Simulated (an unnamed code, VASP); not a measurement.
**Ti3Br in VASP and in the unnamed code**

```
Ti Br
1.0
     3.08650    0.00000    0.00000
     0.00000    3.08650    0.00000
     0.00000    0.00000    7.89303
Ti Br
3 1
Direct
  0.00000 0.00000 0.76799
  0.00000 0.00000 0.23201
  0.50000 0.50000 0.00000
  0.50000 0.50000 0.50000
```

Change from the starting cell: species swapped into the MnFe3 type (P4/mmm, No. 123).

Alike in both runs: functional PBE; k mesh 16 × 16 × 6; occupations gaussian, width 0.1 eV; no spin polarisation.

The unnamed code relaxed the structure, and its values are those at the end. VASP's run is a single point on that final structure, the one shown.

|  | VASP | unnamed code |
| --- | --- | --- |
| version | VASP 6.6.1 | unnamed code |
| potentials or method | VASP PAW PBE potentials, release 64 (Ti_sv, Br) | scalar-relativistic, plane waves, PAW |
| plane-wave cutoff (eV) | 520 | 420 |
| valence electrons in the cell | 43 | 43 |

```csv
,VASP,unnamed code,unnamed code less VASP
gap on the k mesh at the Fermi level (eV),none,none,-
pressure (GPa),-0.1,0.0,+0.10
rms of the force components (eV/Å),0.006,0.001,-0.0051
```

A gap of «none» marks a metal or a gap that the smearing closes.

Time and hardware:

|  | VASP | unnamed code |
| --- | --- | --- |
| wall time | not given | 36 s |
| run on | 1 core | 1 thread |
| processor | Intel Xeon 6975P-C (Granite Rapids) | AMD EPYC 9R45 (Zen 5) |
| launch command | `mpirun -np 1 vasp_std > vasp.out` | `dft run input.yaml --threads 1 --pin off --max-ram 2560MiB --backend cpu --events-out ev --progress --plain --runs-dir out` |

Each time is that of a single run on a host shared with other jobs, which can slow it. The unnamed code's time covers its whole relaxation, of 6 steps. The unnamed code was a development build. These times show the scale of the cost.
